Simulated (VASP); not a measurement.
# CsFe3Hg (Pm-3m) in VASP: single point with PBE

Aim: the single point of CsFe3Hg with PBE.

All numbers are computed with VASP 6.6.1; they aren't measurements. Logs are shortened: lines on timing, memory, paths and dates and some standing lists are left out, and cuts for length are marked.

## Step 1: The cell of the first run

The structure is cubic, space group Pm-3m (No. 221). The conventional cell has a = 4.829 Å, b = 4.829 Å, c = 4.829 Å, α = 90.00°, β = 90.00°, γ = 90.00°. Within 4.5 Å of Cs (site symmetry m-3m) lie 12 Fe at 3.41 Å and 8 Hg at 4.18 Å. Hg (site symmetry m-3m) has 6 Fe at 2.41 Å within 3.2 Å. Within 3.2 Å of Fe (site symmetry 4/mmm) lie 2 Hg at 2.41 Å.

## Step 2: Single point, PBE

Input file INCAR:

```
PREC = Accurate ; ENCUT = 600
EDIFF = 1E-6 ; ISMEAR = -1
SIGMA = 0.0579 ; LREAL = F
LASPH = T ; NELM = 120
ALGO = Normal ; ISIF = 2
LWAVE = F ; LCHARG = F
GGA = PE ; NBANDS = 30
GGA_COMPAT = F
```

Input file KPOINTS:

```
Automatic mesh
0
Gamma
  7 7 7
```

Input file POSCAR:

```
CsFe3Hg
1.0
    4.8287280000      0.0000000000      0.0000000000
    0.0000000000      4.8287280000      0.0000000000
    0.0000000000      0.0000000000      4.8287280000
Cs Hg Fe
1 1 3
Direct
    0.0000000000      0.0000000000      0.0000000000
    0.5000000000      0.5000000000      0.5000000000
    0.0000000000      0.5000000000      0.5000000000
    0.5000000000      0.0000000000      0.5000000000
    0.5000000000      0.5000000000      0.0000000000
```

Potentials or basis: VASP PAW PBE potentials, release 64 (Cs_sv, Hg, Fe).

Run with:

```console
$ cat potpaw_PBE.64/Cs_sv/POTCAR potpaw_PBE.64/Hg/POTCAR potpaw_PBE.64/Fe/POTCAR > POTCAR
$ mpirun -np 1 vasp_std > vasp.out
```

OUTCAR:

```text
PREC = Accurate
   ENCUT = 600
   EDIFF = 1E-6
   ISMEAR = -1
   LREAL = F
   LASPH = T
   NELM = 120
   ISIF = 2
   GGA = PE

 ion  position               nearest neighbor table
   1  0.000  0.000  0.000-
   2  0.500  0.500  0.500-   3 2.41   4 2.41   5 2.41   5 2.41   4 2.41   3 2.41
   3  0.000  0.500  0.500-   2 2.41   2 2.41
   4  0.500  0.000  0.500-   2 2.41   2 2.41
   5  0.500  0.500  0.000-   2 2.41   2 2.41

  LATTYP: Found a simple cubic cell.
 ALAT       =     4.8287280000

  Lattice vectors:

 A1 = (   4.8287280000,   0.0000000000,   0.0000000000)
 A2 = (   0.0000000000,   4.8287280000,   0.0000000000)
 A3 = (   0.0000000000,   0.0000000000,   4.8287280000)

Analysis of symmetry for initial positions (statically):
=====================================================================
 Subroutine PRICEL returns:
 Original cell was already a primitive cell.

 Routine SETGRP: Setting up the symmetry group for a
 simple cubic supercell.

 Subroutine GETGRP returns: Found 48 space group operations
 (whereof 48 operations were pure point group operations)
 out of a pool of 48 trial point group operations.

The static configuration has the point symmetry O_h .

Analysis of symmetry for dynamics (positions and initial velocities):
=====================================================================
 Subroutine PRICEL returns:
 Original cell was already a primitive cell.

 Routine SETGRP: Setting up the symmetry group for a
 simple cubic supercell.

 Subroutine GETGRP returns: Found 48 space group operations
 (whereof 48 operations were pure point group operations)
 out of a pool of 48 trial point group operations.

The dynamic configuration has the point symmetry O_h .

 Subroutine INISYM returns: Found 48 space group operations
 (whereof 48 operations are pure point group operations),
 and found     1 'primitive' translations

----------------------------------------------------------------------------------------

                                     Primitive cell

  volume of cell :     112.5896

  direct lattice vectors                    reciprocal lattice vectors
     4.828728000  0.000000000  0.000000000     0.207093876  0.000000000  0.000000000
     0.000000000  4.828728000  0.000000000     0.000000000  0.207093876  0.000000000
     0.000000000  0.000000000  4.828728000     0.000000000  0.000000000  0.207093876

  length of vectors
     4.828728000  4.828728000  4.828728000     0.207093876  0.207093876  0.207093876

  position of ions in fractional coordinates (direct lattice)
     0.000000000  0.000000000  0.000000000
     0.500000000  0.500000000  0.500000000
     0.000000000  0.500000000  0.500000000
     0.500000000  0.000000000  0.500000000
     0.500000000  0.500000000  0.000000000

  ion indices of the primitive-cell ions
   primitive index   ion index
                 1           1
                 2           2
                 3           3
                 4           4
                 5           5

----------------------------------------------------------------------------------------

 KPOINTS: Automatic mesh

Automatic generation of k-mesh.
 Grid dimensions read from file:
 generate k-points for:    7    7    7

 Generating k-lattice:

  Cartesian coordinates                     Fractional coordinates (reciprocal lattice)
     0.029584839  0.000000000  0.000000000     0.142857143  0.000000000  0.000000000
     0.000000000  0.029584839  0.000000000     0.000000000  0.142857143  0.000000000
     0.000000000  0.000000000  0.029584839     0.000000000  0.000000000  0.142857143

  Length of vectors
     0.029584839  0.029584839  0.029584839

  Shift w.r.t. Gamma in fractional coordinates (k-lattice)
     0.000000000  0.000000000  0.000000000

 Subroutine IBZKPT returns following result:
 ===========================================

 Found     20 irreducible k-points:

 Following reciprocal coordinates:
            Coordinates               Weight
  0.000000  0.000000  0.000000      1.000000
  0.142857  0.000000  0.000000      6.000000
  0.285714  0.000000  0.000000      6.000000
  0.428571  0.000000  0.000000      6.000000
  0.142857  0.142857  0.000000     12.000000
  0.285714  0.142857  0.000000     24.000000
[... 12 lines left out ...]
  0.428571  0.428571  0.285714     24.000000
  0.428571  0.428571  0.428571      8.000000
   k-points           NKPTS =     20   k-points in BZ     NKDIM =     20   number of bands    NBANDS=     30
   number of dos      NEDOS =    301   number of ions     NIONS =      5
   total plane-waves  NPLWV =  64000
   dimension x,y,z NGX =    40 NGY =   40 NGZ =   40
   dimension x,y,z NGXF=    80 NGYF=   80 NGZF=   80
   ions per type =               1   1   3
   NGX,Y,Z   is equivalent  to a cutoff of  13.77, 13.77, 13.77 a.u.
   NGXF,Y,Z  is equivalent  to a cutoff of  27.54, 27.54, 27.54 a.u.
 SYSTEM =  unknown system
   PREC   = accura    normal or accurate (medium, high low for compatibility)
   ISTART =      0    job   : 0-new  1-cont  2-samecut
   ICHARG =      2    charge: 1-file 2-atom 10-const
   ISPIN  =      1    spin polarized calculation?
   LNONCOLLINEAR =      F non collinear calculations
   LSORBIT =      F    spin-orbit coupling
   LASPH  =      T    aspherical Exc in radial PAW
   ENCUT  =  600.0 eV  44.10 Ry    6.64 a.u.   9.64  9.64  9.64*2*pi/ulx,y,z
   NELM   =    120;   NELMIN=  2; NELMDL= -5     # of ELM steps
   EDIFF  = 0.1E-05   stopping-criterion for ELM
   LREAL  =      F    real-space projection
   EDIFFG = 0.1E-04   stopping-criterion for IOM
   NSW    =      0    number of steps for IOM
   IBRION =     -1    ionic relax: 0-MD 1-quasi-New 2-CG
   NFREE  =      0    steps in history (QN), initial steepest desc. (CG)
   ISIF   =      2    stress and relaxation
   ISYM   =      2    0-nonsym 1-usesym 2-fastsym
   POTIM  = 0.5000    time-step for ionic-motion
   TEBEG  =    0.0;   TEEND  =   0.0 temperature during run
   PSTRESS=    0.0 pullay stress
   NELECT =      45.0000    total number of electrons
   NUPDOWN=      -1.0000    fix difference up-down
   EMIN   =  10.00;   EMAX   =-10.00  energy-range for DOS
   EFERMI =   0.00;   METHOD = LEGACY
   ISMEAR =    -1;   SIGMA  =   0.06  broadening in eV -4-tet -1-fermi 0-gaus
   EFERMI_NEDOS =   21; number of points for ismear=-14 and -15
   IALGO  =     38    algorithm
   IMIX   =      4    mixing-type and parameters
     AMIX     =   0.40;   BMIX     =  1.00
     AMIX_MAG =   1.60;   BMIX_MAG =  1.00
  volume/ion in A,a.u.               =      22.52       151.96
  Fermi-wavevector in a.u.,A,eV,Ry     =   1.205905  2.278829 19.785670  1.454206
  Thomas-Fermi vector in A             =   2.341587
   LORBIT       =      0    0 simple, 1 ext, 2 COOP (PROOUT), +10 PAW based schemes
   GGA     = PE    functional components
   LHFCALC =     F    Hartree Fock is set to
   AEXX    =    0.0000 exact exchange contribution
   IVDW    =     0    specifies the selected vdW correction
   LEPSILON=     F    determine dielectric tensor
   LRPA    =     F    only Hartree local field effects (RPA)
 non-spin polarized calculation
  energy-cutoff  :      600.00
  volume of cell :      112.59
 maximum number of plane-waves:      3791
 NGX is ok and might be reduce to    40

 number of electron      44.9999977 magnetization

 Free energy of the ion-electron system (eV)
  ---------------------------------------------------
  ext. energy  EPLUGINS =         0.00000000
  ---------------------------------------------------
  free energy    TOTEN  =       -14.44082817 eV

  energy without entropy =      -14.12602073  energy(sigma->0) =      -14.28342445

 E-fermi :   2.7845     XC(G=0): -10.2385

 val. band max:        2.7801829394   @ k =   0.1429   0.0000   0.0000
 cond. band min:       2.7845906919   @ k =   0.4286   0.1429   0.0000
 fundamental gap:      0.0044077525
 Fermi energy:         2.7845226345

 k-point     1 :       0.0000    0.0000    0.0000
  band No.  band energies     occupation
      1     -18.4050      2.00000
      2      -5.6625      2.00000
      3      -5.6625      2.00000
      4      -5.3533      2.00000
      5      -5.3533      2.00000
      6      -5.3533      2.00000
[... 22 lines left out ...]
     29       5.8250      0.00000
     30       5.8250      0.00000

 k-point     2 :       0.1429    0.0000    0.0000
  band No.  band energies     occupation
      1     -18.4015      2.00000
      2      -5.6612      2.00000
      3      -5.6605      2.00000
      4      -5.4890      2.00000
      5      -5.3871      2.00000
      6      -5.3871      2.00000
[... 22 lines left out ...]
     29       5.8199      0.00000
     30       6.3839      0.00000

 k-point     3 :       0.2857    0.0000    0.0000
  band No.  band energies     occupation
      1     -18.3934      2.00000
      2      -5.9200      2.00000
      3      -5.6559      2.00000
      4      -5.4402      2.00000
      5      -5.4402      2.00000
      6      -5.3783      2.00000
[... 22 lines left out ...]
     29       5.8042      0.00000
     30       7.2336      0.00000

 k-point     4 :       0.4286    0.0000    0.0000
  band No.  band energies     occupation
      1     -18.3870      2.00000
      2      -6.1079      2.00000
      3      -5.6523      2.00000
      4      -5.4714      2.00000
      5      -5.4714      2.00000
      6      -5.2563      2.00000
[... 484 lines left out ...]
     29       5.5525      0.00000
     30       5.7636      0.00000

 k-point    19 :       0.4286    0.4286    0.2857
  band No.  band energies     occupation
      1     -18.3640      2.00000
      2      -5.7581      2.00000
      3      -5.7494      2.00000
      4      -5.6207      2.00000
      5      -5.2356      2.00000
      6      -5.0710      2.00000
[... 22 lines left out ...]
     29       5.1509      0.00000
     30       6.1055      0.00000

 k-point    20 :       0.4286    0.4286    0.4286
  band No.  band energies     occupation
      1     -18.3595      2.00000
      2      -5.7521      2.00000
      3      -5.7521      2.00000
      4      -5.7424      2.00000
      5      -5.0699      2.00000
      6      -5.0699      2.00000
[... 22 lines left out ...]
     29       5.8032      0.00000
     30       6.0106      0.00000

------------------------ aborting loop because EDIFF is reached ----------------------------------------

  FORCE on cell =-STRESS in cart. coord.  units (eV):
  Direction    XX          YY          ZZ          XY          YZ          ZX
  --------------------------------------------------------------------------------------
  -------------------------------------------------------------------------------------
  Total        3.6914198      3.6914198      3.6914198     -0.0000000     -0.0000000     -0.0000000
  in kB       52.5298059     52.5298059     52.5298059     -0.0000000     -0.0000000     -0.0000000
  external PRESSURE =      52.5298059 kB  Pullay stress =       0.0000000 kB

 VOLUME and BASIS-vectors are now :
 -----------------------------------------------------------------------------
  energy-cutoff  :      600.00
  volume of cell :      112.59
      direct lattice vectors                 reciprocal lattice vectors
     4.828728000  0.000000000  0.000000000     0.207093876  0.000000000  0.000000000
     0.000000000  4.828728000  0.000000000     0.000000000  0.207093876  0.000000000
     0.000000000  0.000000000  4.828728000     0.000000000  0.000000000  0.207093876

 POSITION                                       TOTAL-FORCE (eV/Angst)
 -----------------------------------------------------------------------------------
      0.00000      0.00000      0.00000         0.000000      0.000000      0.000000
      2.41436      2.41436      2.41436         0.000000      0.000000      0.000000
      0.00000      2.41436      2.41436         0.000000      0.000000      0.000000
      2.41436      0.00000      2.41436         0.000000      0.000000      0.000000
      2.41436      2.41436      0.00000         0.000000      0.000000      0.000000
 -----------------------------------------------------------------------------------
    total drift:                               -0.000000     -0.000000     -0.000000

  FREE ENERGIE OF THE ION-ELECTRON SYSTEM (eV)
  ---------------------------------------------------
  free  energy   TOTEN  =       -14.4408281671 eV

  energy  without entropy=      -14.1260207266  energy(sigma->0) =      -14.28342445
```

It took 2.7 min on 1 thread of Intel Xeon 8481C, shared host; peak memory 0.29 GiB.

What came out:

* Free energy: -14.4408 eV
* Pressure: 5.3 GPa
* Band gap on the k mesh: zero (an odd number of electrons rules out a gap without spin polarisation)

Levels at points of the mesh, in eV from the Fermi level:
```csv
k point,band 20,band 21,band 22,band 23,band 24,band 25
"(0.00, 0.00, 0.00)",0.16,0.16,0.16,0.29,0.47,0.47
```

Caveat: the cell stands under pressure; spin-orbit coupling is left out, which moves the levels of the heavy elements; the run has no spin polarisation. Spin polarisation is off, so any magnetic state and its effect on volume and gap are missing.
